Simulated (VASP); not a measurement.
# La4MgTi3O12 (P-1) in VASP: notebook

The runs below take La4MgTi3O12 through electric field gradients, with PBE, r2SCAN.

Everything below comes from runs of VASP 6.6.1. Logs are shortened: lines on timing, memory, paths and dates and some standing lists are left out, and cuts for length are marked.

### Step 1. The cell of the first run

The typed cell holds 20 atoms: a = 5.597 Å, b = 5.659 Å, c = 7.936 Å, α = 90.11°, β = 90.00°, γ = 90.17°.

### Step 2. Electric field gradients, PBE

Contents of INCAR:

```
PREC     = Accurate       # precision mode
ENCUT    = 520            # plane-wave cutoff, eV
EDIFF    = 1E-8           # SCF threshold, eV
ISMEAR   = -1             # smearing method
SIGMA    = 0.05           # smearing width, eV
LREAL    = Auto         
LASPH    = T              # aspherical terms in the spheres
NELM     = 60             # most SCF steps
ALGO     = Normal         # electronic algorithm
ISIF     = 2              # what is computed and relaxed
LWAVE    = F              # write WAVECAR
LCHARG   = F              # write CHGCAR
GGA      = PE             # functional
LEFG     = T            
NBANDS   = 93             # bands
KPAR     = 4
```

Contents of KPOINTS:

```
regular mesh
0
Gamma
  6 6 4
```

Contents of POSCAR:

```
La4MgTi3O12
1.0
    5.5973434570      0.0000000000      0.0000000000
   -0.0165716647      5.6585279861      0.0000000000
   -0.0001643715     -0.0153610930      7.9359403172
La Mg Ti O
4 1 3 12
Direct
    0.0066570000      0.0386040000      0.2534770000
    0.4925810000      0.5434140000      0.2540440000
    0.5074190000      0.4565860000      0.7459560000
    0.9933430000      0.9613960000      0.7465230000
    0.5000000000      0.0000000000      0.5000000000
    0.0000000000      0.5000000000      0.0000000000
    0.0000000000      0.5000000000      0.5000000000
    0.5000000000      0.0000000000      0.0000000000
    0.0761500000      0.5178650000      0.7485820000
    0.2159240000      0.7846050000      0.0400040000
    0.1988630000      0.7891040000      0.4572510000
    0.2864440000      0.2847560000      0.0422140000
    0.2895390000      0.3022620000      0.4590180000
    0.4182420000      0.0223210000      0.7548350000
    0.5817580000      0.9776790000      0.2451650000
    0.7104610000      0.6977380000      0.5409820000
    0.7135560000      0.7152440000      0.9577860000
    0.8011370000      0.2108960000      0.5427490000
    0.7840760000      0.2153950000      0.9599960000
    0.9238500000      0.4821350000      0.2514180000
```

Potentials or basis: VASP PAW PBE potentials, release 64 (La, Mg, Ti_sv, O).

Started as:

```bash
cat potpaw_PBE.64/La/POTCAR potpaw_PBE.64/Mg/POTCAR potpaw_PBE.64/Ti_sv/POTCAR potpaw_PBE.64/O/POTCAR > POTCAR
mpirun -np 4 vasp_std > vasp.out
```

OUTCAR:

```text
PREC = Accurate
   ENCUT = 520
   EDIFF = 1E-8
   ISMEAR = -1
   LREAL = Auto
   LASPH = T
   NELM = 60
   ISIF = 2
   GGA = PE

 ion  position               nearest neighbor table
   1  0.007  0.039  0.253-  15 2.40  11 2.40  10 2.51  20 2.55  12 2.68  13 2.71  18 2.75   7 3.26
                             6 3.30   5 3.39   5 3.45
   2  0.493  0.543  0.254-  13 2.41  20 2.44  12 2.51  15 2.51  10 2.68  11 2.69  16 2.72   5 3.24
                             8 3.28   5 3.65
   3  0.507  0.457  0.746-  16 2.41   9 2.44  17 2.51  14 2.51  19 2.68  18 2.69  13 2.72   5 3.24
                             8 3.28   5 3.65
   4  0.993  0.961  0.747-  14 2.40  18 2.40  19 2.51   9 2.55  17 2.68  16 2.71  11 2.75   7 3.26
                             6 3.30   5 3.39   5 3.45
   5  0.500  0.000  0.500-  14 2.08  15 2.08  11 2.09  18 2.09  16 2.11  13 2.11   2 3.24   3 3.24
                             1 3.39   4 3.39   1 3.45   4 3.45   3 3.65   2 3.65
   6  0.000  0.500  0.000-  10 2.04  19 2.04   9 2.04  20 2.04  12 2.04  17 2.04   1 3.30   4 3.30

   7  0.000  0.500  0.500-  13 2.00  16 2.00  11 2.01  18 2.01   9 2.02  20 2.02   1 3.26   4 3.26

   8  0.500  0.000  0.000-  14 2.00  15 2.00  10 2.03  19 2.03  17 2.04  12 2.04   2 3.28   3 3.28

   9  0.076  0.518  0.749-   7 2.02   6 2.04   3 2.44   4 2.55
  10  0.216  0.785  0.040-   8 2.03   6 2.04   1 2.51   2 2.68
  11  0.199  0.789  0.457-   7 2.01   5 2.09   1 2.40   2 2.69   4 2.75
  12  0.286  0.285  0.042-   8 2.04   6 2.04   2 2.51   1 2.68
  13  0.290  0.302  0.459-   7 2.00   5 2.11   2 2.41   1 2.71   3 2.72
  14  0.418  0.022  0.755-   8 2.00   5 2.08   4 2.40   3 2.51
  15  0.582  0.978  0.245-   8 2.00   5 2.08   1 2.40   2 2.51
  16  0.710  0.698  0.541-   7 2.00   5 2.11   3 2.41   4 2.71   2 2.72
  17  0.714  0.715  0.958-   8 2.04   6 2.04   3 2.51   4 2.68
  18  0.801  0.211  0.543-   7 2.01   5 2.09   4 2.40   3 2.69   1 2.75
  19  0.784  0.215  0.960-   8 2.03   6 2.04   4 2.51   3 2.68
  20  0.924  0.482  0.251-   7 2.02   6 2.04   2 2.44   1 2.55

  LATTYP: Found a triclinic cell.
 ALAT       =     7.9475752760
 B/A-ratio  =     0.7042831634
 C/A-ratio  =     0.9985379075
 COS(alpha) =     0.0000207123
 COS(beta)  =     0.0013926790
 COS(gamma) =     0.7021980414

  Lattice vectors:

 A1 = (   5.5807717923,   5.6585279861,   0.0000000000)
 A2 = (   5.5973434570,   0.0000000000,   0.0000000000)
 A3 = (   0.0001643715,   0.0153610930,  -7.9359403172)

Analysis of symmetry for initial positions (statically):
=====================================================================
 Subroutine PRICEL returns:
[... 2431 lines left out ...]
  -------------------------------------------------------------------------------------
  Total       -1.3483333     -0.9417611     -1.4249964     -0.1000517      0.3323190      0.0498274
  in kB       -8.5945672     -6.0029883     -9.0832343     -0.6377514      2.1182731      0.3176106
  external PRESSURE =      -7.8935966 kB  Pullay stress =       0.0000000 kB

 VOLUME and BASIS-vectors are now :
 -----------------------------------------------------------------------------
  energy-cutoff  :      520.00
  volume of cell :      251.35
      direct lattice vectors                 reciprocal lattice vectors
     5.597343457  0.000000000  0.000000000     0.178656180  0.000523216  0.000004713
    -0.016571665  5.658527986  0.000000000     0.000000000  0.176724406  0.000342074
    -0.000164371 -0.015361093  7.935940317     0.000000000  0.000000000  0.126009012

 POSITION                                       TOTAL-FORCE (eV/Angst)
 -----------------------------------------------------------------------------------
      0.03658      0.21455      2.01158         0.006826      0.036210     -0.015465
      2.74810      3.07102      2.01608         0.007011      0.026369     -0.012066
      2.83251      2.57215      5.91986        -0.007011     -0.026369      0.012066
      5.54403      5.42862      5.92436        -0.006826     -0.036210      0.015465
      2.79859     -0.00768      3.96797        -0.000000     -0.000000     -0.000000
     -0.00829      2.82926      0.00000        -0.000000     -0.000000     -0.000000
[... 12 lines left out ...]
      4.38502      1.20407      7.61847         0.062747      0.089754      0.021415
      5.16307      2.72431      1.99524         0.063669      0.044645     -0.102166
 -----------------------------------------------------------------------------------
    total drift:                                0.000000     -0.000000     -0.000000

  FREE ENERGIE OF THE ION-ELECTRON SYSTEM (eV)
  ---------------------------------------------------
  free  energy   TOTEN  =      -169.1677166123 eV

  energy  without entropy=     -169.0906629733  energy(sigma->0) =     -169.12918979

 Electric field gradients (V/A^2)
---------------------------------------------------------------------
 ion       V_xx      V_yy      V_zz      V_xy      V_xz      V_yz
---------------------------------------------------------------------
   1     -35.724     9.781    25.944    80.680    -4.346    20.475
   2     -22.453    -2.555    25.007   -95.724     5.418    19.270
   3     -22.453    -2.555    25.007   -95.724     5.418    19.270
   4     -35.724     9.781    25.944    80.680    -4.346    20.475
   5       0.442     1.618    -2.060    -1.028     0.343    -1.951
   6       1.727    -4.045     2.318    -0.520    -2.561     8.954
[... 12 lines left out ...]
  19       2.274     0.460    -2.734     3.242     8.405    -5.291
  20      -9.290     0.795     8.495    -3.677    -0.587    -1.561
---------------------------------------------------------------------

 Electric field gradients after diagonalization (V/A^2)
 (convention: |V_zz| > |V_xx| > |V_yy|)
----------------------------------------------------------------------
 ion       V_xx      V_yy      V_zz     asymmetry (V_yy - V_xx)/ V_zz
----------------------------------------------------------------------
   1      74.814    24.008   -98.823       0.514
   2      85.665    25.196  -110.861       0.545
   3      85.665    25.196  -110.861       0.545
   4      74.814    24.008   -98.823       0.514
   5      -2.905    -0.024     2.929       0.984
   6       9.391     1.068   -10.459       0.796
[... 12 lines left out ...]
  19       8.593     3.461   -12.054       0.426
  20       8.801     1.745   -10.546       0.669
----------------------------------------------------------------------

           NMR quadrupolar parameters

 Cq : quadrupolar parameter    Cq=e*Q*V_zz/h
 eta: asymmetry parameters     (V_yy - V_xx)/ V_zz
 Q  : nuclear electric quadrupole moment in mb (millibarn)
----------------------------------------------------------------------
 ion       Cq(MHz)       eta       Q (mb)
----------------------------------------------------------------------
   1      -0.239       0.514       1.000
   2      -0.268       0.545       1.000
   3      -0.268       0.545       1.000
   4      -0.239       0.514       1.000
   5       0.007       0.984       1.000
   6      -0.025       0.796       1.000
[... 12 lines left out ...]
  19      -0.029       0.426       1.000
  20      -0.025       0.669       1.000
----------------------------------------------------------------------
```

Run time: 15 min. Hardware: 4 MPI ranks of Intel Xeon 6975P-C (Granite Rapids), shared host; peak memory 1.1 GiB.

Results:

| Property | Result |
| --- | --- |
| Free energy | -169.1677 eV |
| Pressure | -0.8 GPa |
| Largest force | 0.128 eV/Å |
| Band gap on the k mesh | zero (bands 77 and 78 overlap by 0.55 eV) |
| Largest electric field gradient by atom | La -98.8, -110.9 (each value once); Mg +2.9; Ti -10.5, -12.6, -18.3; O -10.5, -12.1, -14.5, -13.3, +12.4, -5.8 (each value once) V/Å² |

Forces on the atoms (eV/Å):
```
La   0.007  0.036 -0.015
La   0.007  0.026 -0.012
La  -0.007 -0.026  0.012
La  -0.007 -0.036  0.015
Mg   0.000  0.000  0.000
Ti   0.000  0.000  0.000
Ti   0.000  0.000  0.000
Ti   0.000  0.000  0.000
O   -0.064 -0.045  0.102
O   -0.063 -0.090 -0.021
O    0.003 -0.031  0.032
O   -0.050 -0.013 -0.033
O   -0.016 -0.027  0.022
O    0.039 -0.042  0.017
O   -0.039  0.042 -0.017
O    0.016  0.027 -0.022
O    0.050  0.013  0.033
O   -0.003  0.031 -0.032
O    0.063  0.090  0.021
O    0.064  0.045 -0.102
```

Levels at points of the mesh, in eV from the Fermi level:
```csv
k point,band 75,band 76,band 77,band 78,band 79,band 80
"(0.00, 0.00, 0.00)",-3.50,-3.43,-0.53,-0.23,-0.17,0.35
"(0.50, 0.00, 0.00)",-3.59,-3.56,0.05,0.14,0.31,0.36
"(0.00, 0.50, 0.00)",-3.62,-3.56,0.03,0.20,0.43,0.46
"(0.50, 0.50, 0.00)",-3.77,-3.64,-0.19,-0.15,0.53,0.56
"(0.00, 0.00, 0.50)",-3.64,-3.62,-0.48,0.08,0.14,0.24
"(0.50, 0.00, 0.50)",-3.69,-3.59,0.20,0.29,0.32,0.38
"(0.00, 0.50, 0.50)",-3.74,-3.65,0.32,0.39,0.43,0.48
"(0.50, 0.50, 0.50)",-3.73,-3.67,0.14,0.16,0.37,0.49
```

Electric field gradients, principal values (V/Å²):
```tsv
atom	least	middle	greatest (by size)
1 La	24.008	74.814	-98.823
2 La	25.196	85.665	-110.861
3 La	25.196	85.665	-110.861
4 La	24.008	74.814	-98.823
5 Mg	-0.024	-2.905	2.929
6 Ti	1.068	9.391	-10.459
7 Ti	1.898	10.663	-12.561
8 Ti	5.330	12.930	-18.260
9 O	1.745	8.801	-10.546
10 O	3.461	8.593	-12.054
11 O	0.243	14.238	-14.482
12 O	4.623	8.652	-13.276
13 O	-1.132	-11.297	12.429
14 O	0.279	5.481	-5.759
15 O	0.279	5.481	-5.759
16 O	-1.132	-11.297	12.429
17 O	4.623	8.652	-13.276
18 O	0.243	14.238	-14.482
19 O	3.461	8.593	-12.054
20 O	1.745	8.801	-10.546
```

Caveat: without QUAD_EFG the Cq values of the log hold for a quadrupole moment of 1 mb, not for the nuclei; spin-orbit coupling is left out, which moves the levels of the heavy elements; semilocal functionals often make such compounds metallic where correlation or magnetic order opens a gap, which also shifts bond lengths.

[end of part 1 of 2]
